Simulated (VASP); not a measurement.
# W (Im-3m) in VASP: further runs

Aim: see how the results for W move with the level of theory and the settings. Levels: r2SCAN, PBE. Tasks: single point.

Program: VASP 6.6.1. These are calculated values, not measurements. Logs are shortened: lines on timing, memory, paths and dates and some standing lists are left out, and cuts for length are marked.

**1. The cell of the first run**

The structure is cubic, space group Im-3m (No. 229). The conventional cell has a = 3.185 Å, b = 3.185 Å, c = 3.185 Å, α = 90.00°, β = 90.00°, γ = 90.00°. Within 3.6 Å of W (site symmetry m-3m) lie 14 W at 2.76 to 3.18 Å.

**2. Single point, r2SCAN**

Input file POSCAR:

```
W
1.0
   -1.5923437674      1.5923437674      1.5923437674
    1.5923437674     -1.5923437674      1.5923437674
    1.5923437674      1.5923437674     -1.5923437674
W
1
Direct
    0.0000000000      0.0000000000      0.0000000000
```

Input file INCAR.step1:

```
  PREC = Accurate
  ENCUT = 550
  ISMEAR = 0
  SIGMA = 0.05
  LREAL = F
  LASPH = T
  NELM = 120
  NBANDS = 13
  GGA = PE
  ALGO = Normal
  EDIFF = 1E-5
  LWAVE = T
  LCHARG = F
  GGA_COMPAT = F
```

Input file INCAR.step2:

```
  PREC = Accurate
  ENCUT = 550
  EDIFF = 1E-6
  ISMEAR = 0
  SIGMA = 0.05
  LREAL = F
  LASPH = T
  NELM = 120
  ALGO = Normal
  ISIF = 2
  LWAVE = F
  LCHARG = F
  METAGGA = R2SCAN
  LMIXTAU = T
  NBANDS = 13
  ISTART = 1
  GGA_COMPAT = F
```

Input file KPOINTS:

```
regular mesh
0
Gamma
  18 18 18
```

Potentials or basis: VASP PAW PBE potentials, release 64 (W_sv).

Started as:

```console
cat potpaw_PBE.64/W_sv/POTCAR > POTCAR
cp INCAR.step1 INCAR
mpirun -np 1 vasp_std > vasp.out
cp INCAR.step2 INCAR
mpirun -np 1 vasp_std > vasp.out
```

OUTCAR:

```text
PREC = Accurate
   ENCUT = 550
   EDIFF = 1E-6
   ISMEAR = 0
   LREAL = F
   LASPH = T
   NELM = 120
   ISIF = 2
   METAGGA = R2SCAN
   ISTART = 1

 ion  position               nearest neighbor table
   1  0.000  0.000  0.000-

  LATTYP: Found a body centered cubic cell.
 ALAT       =     3.1846875348

  Lattice vectors:

 A1 = (  -1.5923437674,   1.5923437674,   1.5923437674)
 A2 = (   1.5923437674,  -1.5923437674,   1.5923437674)
 A3 = (   1.5923437674,   1.5923437674,  -1.5923437674)

Analysis of symmetry for initial positions (statically):
=====================================================================
 Subroutine PRICEL returns:
 Original cell was already a primitive cell.

 Routine SETGRP: Setting up the symmetry group for a
 body centered cubic supercell.

 Subroutine GETGRP returns: Found 48 space group operations
 (whereof 48 operations were pure point group operations)
 out of a pool of 48 trial point group operations.

The static configuration has the point symmetry O_h .

Analysis of symmetry for dynamics (positions and initial velocities):
=====================================================================
 Subroutine PRICEL returns:
 Original cell was already a primitive cell.

 Routine SETGRP: Setting up the symmetry group for a
 body centered cubic supercell.

 Subroutine GETGRP returns: Found 48 space group operations
 (whereof 48 operations were pure point group operations)
 out of a pool of 48 trial point group operations.

The dynamic configuration has the point symmetry O_h .

 Subroutine INISYM returns: Found 48 space group operations
 (whereof 48 operations are pure point group operations),
 and found     1 'primitive' translations

----------------------------------------------------------------------------------------

                                     Primitive cell

  volume of cell :      16.1499

  direct lattice vectors                    reciprocal lattice vectors
    -1.592343767  1.592343767  1.592343767     0.000000000  0.314002548  0.314002548
     1.592343767 -1.592343767  1.592343767     0.314002548  0.000000000  0.314002548
     1.592343767  1.592343767 -1.592343767     0.314002548  0.314002548  0.000000000

  length of vectors
     2.758020308  2.758020308  2.758020308     0.444066662  0.444066662  0.444066662

[... 83 lines left out ...]
   NFREE  =      0    steps in history (QN), initial steepest desc. (CG)
   ISIF   =      2    stress and relaxation
   ISYM   =      2    0-nonsym 1-usesym 2-fastsym
   POTIM  = 0.5000    time-step for ionic-motion
   TEBEG  =    0.0;   TEEND  =   0.0 temperature during run
   PSTRESS=    0.0 pullay stress
   NELECT =      14.0000    total number of electrons
   NUPDOWN=      -1.0000    fix difference up-down
   EMIN   =  10.00;   EMAX   =-10.00  energy-range for DOS
   EFERMI =   0.00;   METHOD = LEGACY
   ISMEAR =     0;   SIGMA  =   0.05  broadening in eV -4-tet -1-fermi 0-gaus
   EFERMI_NEDOS =   21; number of points for ismear=-14 and -15
   IALGO  =     38    algorithm
   IMIX   =      4    mixing-type and parameters
     AMIX     =   0.40;   BMIX     =  1.00
     AMIX_MAG =   1.60;   BMIX_MAG =  1.00
  volume/ion in A,a.u.               =      16.15       108.99
  Fermi-wavevector in a.u.,A,eV,Ry     =   1.560968  2.949802 33.152245  2.436621
  Thomas-Fermi vector in A             =   2.664102
   LORBIT       =      0    0 simple, 1 ext, 2 COOP (PROOUT), +10 PAW based schemes
   METAGGA = R2SCAN    functional components
   LHFCALC =     F    Hartree Fock is set to
   AEXX    =    0.0000 exact exchange contribution
   IVDW    =     0    specifies the selected vdW correction
   LEPSILON=     F    determine dielectric tensor
   LRPA    =     F    only Hartree local field effects (RPA)
 non-spin polarized calculation
 Gauss-broadening in eV      SIGMA  =   0.05
  energy-cutoff  :      550.00
  volume of cell :       16.15
 maximum number of plane-waves:       490
 NGX is ok and might be reduce to    24

 number of electron      14.0000002 magnetization

 Free energy of the ion-electron system (eV)
  ---------------------------------------------------
  ext. energy  EPLUGINS =         0.00000000
  ---------------------------------------------------
  free energy    TOTEN  =       -51.34444413 eV

  energy without entropy =      -51.34334108  energy(sigma->0) =      -51.34389261

 E-fermi :  11.0156     XC(G=0): -14.8376

 val. band max:       11.0124378738   @ k =   0.4444   0.0556   0.0556
 cond. band min:      11.0268354888   @ k =  -0.3889   0.3889   0.2778
 fundamental gap:      0.0143976150
 Fermi energy:        11.0155510479

 k-point     1 :       0.0000    0.0000    0.0000
  band No.  band energies     occupation
      1     -65.1103      2.00000
      2     -27.9995      2.00000
      3     -27.9995      2.00000
      4     -27.9995      2.00000
      5       0.9985      2.00000
      6       9.7728      2.00000
      7       9.7728      2.00000
      8       9.7728      2.00000
      9      13.5467      0.00000
     10      13.5468      0.00000
     11      26.2385      0.00000
     12      26.2385      0.00000
     13      26.2385      0.00000
[... 354 lines left out ...]
  band No.  band energies     occupation
      1     -64.9708      2.00000
      2     -29.2116      2.00000
      3     -28.4529      2.00000
      4     -28.0631      2.00000
      5       5.0265      2.00000
      6       7.5159      2.00000
      7      10.2819      2.00000
      8      13.2265      0.00000
      9      14.5928      0.00000
     10      17.4891      0.00000
     11      22.2684      0.00000
     12      24.1210      0.00000
     13      28.3301      0.00000

 [... further k-points ...]

------------------------ aborting loop because EDIFF is reached ----------------------------------------

  FORCE on cell =-STRESS in cart. coord.  units (eV):
  Direction    XX          YY          ZZ          XY          YZ          ZX
  --------------------------------------------------------------------------------------
  -------------------------------------------------------------------------------------
  Total       -0.3640021     -0.3640021     -0.3640021     -0.0000000      0.0000000     -0.0000000
  in kB      -36.1113717    -36.1113717    -36.1113717     -0.0000000      0.0000000     -0.0000000
  external PRESSURE =     -36.1113717 kB  Pullay stress =       0.0000000 kB

 VOLUME and BASIS-vectors are now :
 -----------------------------------------------------------------------------
  energy-cutoff  :      550.00
  volume of cell :       16.15
      direct lattice vectors                 reciprocal lattice vectors
    -1.592343767  1.592343767  1.592343767     0.000000000  0.314002548  0.314002548
     1.592343767 -1.592343767  1.592343767     0.314002548  0.000000000  0.314002548
     1.592343767  1.592343767 -1.592343767     0.314002548  0.314002548  0.000000000

 POSITION                                       TOTAL-FORCE (eV/Angst)
 -----------------------------------------------------------------------------------
      0.00000      0.00000      0.00000         0.000000     -0.000000      0.000000
 -----------------------------------------------------------------------------------
    total drift:                                0.000000      0.000000     -0.000000

  FREE ENERGIE OF THE ION-ELECTRON SYSTEM (eV)
  ---------------------------------------------------
  free  energy   TOTEN  =       -51.3444441315 eV

  energy  without entropy=      -51.3433410788  energy(sigma->0) =      -51.34389261
```

OUTCAR.step1:

```text
PREC = Accurate
   ENCUT = 550
   ISMEAR = 0
   LREAL = F
   LASPH = T
[... 600 lines left out ...]

 POSITION                                       TOTAL-FORCE (eV/Angst)
 -----------------------------------------------------------------------------------
      0.00000      0.00000      0.00000        -0.000000      0.000000     -0.000000
 -----------------------------------------------------------------------------------
    total drift:                                0.000000      0.000000     -0.000000

  FREE ENERGIE OF THE ION-ELECTRON SYSTEM (eV)
  ---------------------------------------------------
  free  energy   TOTEN  =       -12.9497999780 eV

  energy  without entropy=      -12.9487417518  energy(sigma->0) =      -12.94927086
```

It took 2.8 min on 1 thread of Intel Xeon 8481C, shared host; peak memory 0.18 GiB.

Results:

```
Free energy            : -51.3444 eV
Pressure               : -3.6 GPa
Band gap on the k mesh : zero (bands 7 and 8 overlap by 6.45 eV)
```

Levels at points of the mesh, in eV from the Fermi level:
```tsv
k point	band 3	band 4	band 5	band 6	band 7	band 8	band 9	band 10	band 11	band 12
(0.00, 0.00, 0.00)	-39.02	-39.02	-10.02	-1.24	-1.24	-1.24	2.53	2.53	15.22	15.22
(0.50, 0.00, 0.00)	-39.43	-39.02	-6.43	-3.65	0.47	2.36	3.39	6.18	11.36	12.04
(0.50, 0.50, 0.50)	-39.92	-39.92	-5.85	-5.85	5.21	5.21	5.21	8.40	8.40	8.40
```

Caveat: the cell stands under tension; the PAW data sets were made with another functional, which shifts forces and pressure a little; spin-orbit coupling is left out, which moves the levels of the heavy elements.

**3. Single point, PBE (16.15 Å³/atom)**

Input file INCAR:

```
SYSTEM = W
PREC     = Accurate       ! precision mode
ENCUT    = 500            ! plane-wave cutoff, eV
EDIFF    = 1E-6           ! SCF threshold, eV
ISMEAR   = 0              ! smearing method
SIGMA    = 0.05           ! smearing width, eV
LREAL    = .False.        ! projectors in reciprocal space
LASPH    = .True.         ! aspherical terms in the spheres
NELM     = 120            ! most SCF steps
ALGO     = Normal         ! electronic algorithm
ISIF     = 2              ! what is computed and relaxed
LWAVE    = .False.        ! write WAVECAR
LCHARG   = .False.        ! write CHGCAR
GGA      = PE             ! functional
NBANDS   = 13             ! bands
GGA_COMPAT= .False.
```

Input file KPOINTS:

```
regular mesh
0
Gamma
  8 8 8
  0 0 0
```

POSCAR is that of step 2.

Potentials or basis: VASP PAW PBE potentials, release 64 (W_sv).

Started as:

```console
cat potpaw_PBE.64/W_sv/POTCAR > POTCAR
mpirun -np 1 vasp_std > vasp.out
```

Wall time 4.4 s (1 thread of Intel Xeon (Emerald Rapids), shared host); peak memory 0.12 GiB.

The run converged. Its results:

| Item | Value |
| --- | --- |
| Free energy | -12.9560 eV |
| Pressure | 0.5 GPa |
| Band gap on the k mesh | zero (bands 7 and 8 overlap by 6.23 eV) |

Levels at points of the mesh, in eV from the Fermi level:
| k point | band 4 | band 5 | band 6 | band 7 | band 8 | band 9 | band 10 | band 11 |
| --- | --- | --- | --- | --- | --- | --- | --- | --- |
| (0.00, 0.00, 0.00) | -37.58 | -9.32 | -0.98 | -0.98 | -0.98 | 2.44 | 2.44 | 14.69 |
| (0.50, 0.00, 0.00) | -37.58 | -5.94 | -3.26 | 0.83 | 2.32 | 3.28 | 6.21 | 11.00 |
| (0.50, 0.50, 0.50) | -38.43 | -5.47 | -5.47 | 5.25 | 5.25 | 5.25 | 8.32 | 8.32 |

Caveat: spin-orbit coupling is left out, which moves the levels of the heavy elements.

**4. Single point, r2SCAN (15.90 Å³/atom)**

This run uses another cell than the first one, of 15.90 Å³/atom.

Input file POSCAR:

```
W
1.0
   -1.5841762751      1.5841762751      1.5841762751
    1.5841762751     -1.5841762751      1.5841762751
    1.5841762751      1.5841762751     -1.5841762751
W
1
Direct
    0.0000000000      0.0000000000      0.0000000000
```

Input file INCAR.step1:

```
  ALGO = Normal
  EDIFF = 1E-5
  ENCUT = 550
  GGA = PE
  GGA_COMPAT = F
  ISMEAR = 0
  LASPH = T
  LCHARG = F
  LREAL = F
  LWAVE = T
  NBANDS = 13
  NELM = 120
  PREC = Accurate
  SIGMA = 0.05
```

Input file INCAR.step2:

```
  ALGO = Normal
  EDIFF = 1E-6
  ENCUT = 550
  GGA_COMPAT = F
  ISIF = 2
  ISMEAR = 0
  ISTART = 1
  LASPH = T
  LCHARG = F
  LMIXTAU = T
  LREAL = F
  LWAVE = F
  METAGGA = R2SCAN
  NBANDS = 13
  NELM = 120
  PREC = Accurate
  SIGMA = 0.05
```

Input file KPOINTS:

```
k-points
0
Gamma
  18 18 18
```

Started as:

```console
cat potpaw_PBE.64/W_sv/POTCAR > POTCAR
cp INCAR.step1 INCAR
mpirun -np 1 vasp_std > vasp.out
cp INCAR.step2 INCAR
mpirun -np 1 vasp_std > vasp.out
```

Wall time 3.2 min (1 thread of Intel Xeon 8481C, shared host); peak memory 0.18 GiB.

It converged, with:

```yaml
Free_energy: -51.3462 eV
Pressure: 1.2 GPa
Band_gap_on_the_k_mesh: zero (bands 7 and 8 overlap by 6.59 eV)
```

Levels at points of the mesh, in eV from the Fermi level:
```
           k point  band 4  band 5  band 6  band 7  band 8  band 9  band 10  band 11
(0.00, 0.00, 0.00)  -38.97  -10.11   -1.27   -1.27   -1.27    2.57     2.57    15.26
(0.50, 0.00, 0.00)  -38.98   -6.53   -3.73    0.52    2.40    3.45     6.32    11.62
(0.50, 0.50, 0.50)  -39.92   -5.99   -5.99    5.32    5.32    5.32     8.53     8.53
```

Caveat: the PAW data sets were made with another functional, which shifts forces and pressure a little; spin-orbit coupling is left out, which moves the levels of the heavy elements.

**5. Overview**

```tsv
level	cell	k mesh	cutoff (eV)	gap on the mesh (eV)	pressure (GPa)
r2SCAN	a = 2.758 Å, angles 109.5°, 1 atom	18 × 18 × 18	550	none	-3.6
PBE	a = 2.758 Å, angles 109.5°, 1 atom	8 × 8 × 8	500	none	0.5
r2SCAN	a = 2.744 Å, angles 109.5°, 1 atom	18 × 18 × 18	550	none	1.2
```

Alike in all rows: task single point; potentials or basis VASP PAW PBE potentials, release 64 (W_sv); no spin polarisation; smearing gaussian 0.05 eV.

Caveats: spin-orbit coupling is left out, which moves the levels of the heavy elements; the PAW data sets were made with another functional, which shifts forces and pressure a little (at least some runs); the cell stands under tension (at least some runs).

Total energies depend on the potentials used, so only differences within one code and one set of settings carry meaning.

The gap in the log of VASP goes by the Fermi energy; the results here count the filled bands.